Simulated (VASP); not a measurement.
Set up this calculation in VASP 6.6.1, as the native input.

```yaml
Task: single point
Functional: LDA
Potentials_or_basis: VASP PAW LDA potentials, release 64 (Rh_sv_GW)
Cutoff: 620 eV
k_mesh: 8 × 8 × 4
Occupations: gaussian, width 0.05 eV
Spin: no spin polarisation
Dipole_correction: no
Further_INCAR_settings: ALGO = Normal; EDIFF = 1e-06; NBANDS = 24
```

The structure of Rh lies in POSCAR:

```
Rh
1.0
    2.6765190479      0.0000000000      0.0000000000
   -1.3382595240      2.3179334892      0.0000000000
    0.0000000000      0.0000000000      4.2794770173
Rh
2
Direct
    0.3333333333      0.6666666667      0.2500000000
    0.6666666667      0.3333333333      0.7500000000
```

This isn't the form of Rh at room conditions, which is fcc.

These files were run (other wordings do the same):

INCAR

```
PREC = Accurate
ENCUT = 620
EDIFF = 1E-6
ISMEAR = 0
SIGMA = 0.05
LREAL = False
LASPH = True
NELM = 120
ALGO = Normal
ISIF = 2
LWAVE = False
LCHARG = False
NBANDS = 24
GGA_COMPAT = False
```

KPOINTS

```
Automatic mesh
0
Gamma
  8 8 4
```

Potentials or basis: VASP PAW LDA potentials, release 64 (Rh_sv_GW).

Launch:

```console
$ cat potpaw_LDA.64/Rh_sv_GW/POTCAR > POTCAR
$ mpirun -np 1 vasp_std > vasp.out
```

It gave:

| Quantity | Value |
| --- | --- |
| Pressure | 0.5 GPa |
| Band gap on the k mesh | zero (bands 17 and 18 overlap by 2.30 eV) |

Caveat: the k points lie up to 0.37 Å⁻¹ apart, too coarse for converged energies and pressures of a metal.

Wall time 24 s on 1 thread of AMD EPYC 7R13 Processor (Zen 3) (shared host), peak memory 0.12 GiB.
